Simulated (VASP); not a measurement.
Li3GeN2, 6 atoms in the cell. It takes space group R-3m (No. 166, trigonal). The conventional cell has a = 4.124 Å, b = 4.124 Å, c = 14.786 Å, α = 90.00°, β = 90.00°, γ = 120.00°. Within 2.5 Å of Li (site symmetry 2/m) lie 2 N at 1.86 Å and 4 Li at 2.06 Å. Ge (site symmetry -3m) has 6 N at 2.59 Å and 6 Li at 2.74 Å within 3.4 Å. Within 2.6 Å of N (site symmetry 3m) lie 3 Li at 1.86 Å and 3 Ge at 2.59 Å. The cell was generated, and may not be a known phase.

| Item | Value |
| --- | --- |
| Program | VASP 6.6.1 |
| Task | single point |
| Functional | PBE |
| Potentials or basis | VASP PAW PBE potentials, release 64 (Li_sv, Ge_d, N) |
| Cutoff | 750 eV |
| k mesh | 5 × 5 × 5 |
| Occupations | gaussian, width 0.2 eV |
| Spin | no spin polarisation |
| Dipole correction | no |
| Further INCAR settings | ALGO = Normal; EDIFF = 1e-06; NBANDS = 26 |

Potentials or basis: VASP PAW PBE potentials, release 64 (Li_sv, Ge_d, N).

The run is started by

```bash
$ cat potpaw_PBE.64/Li_sv/POTCAR potpaw_PBE.64/Ge_d/POTCAR potpaw_PBE.64/N/POTCAR > POTCAR
$ mpirun -np 1 vasp_std > vasp.out
```

Hardware: 1 thread of Intel Xeon 8481C, with other jobs on the host.

Task: Estimate the wall time of this run.

Result: Run time: 2.7 min on 1 thread of Intel Xeon 8481C, on a shared host, peak memory 0.37 GiB. Counts: scf iterations 14, k points 19.
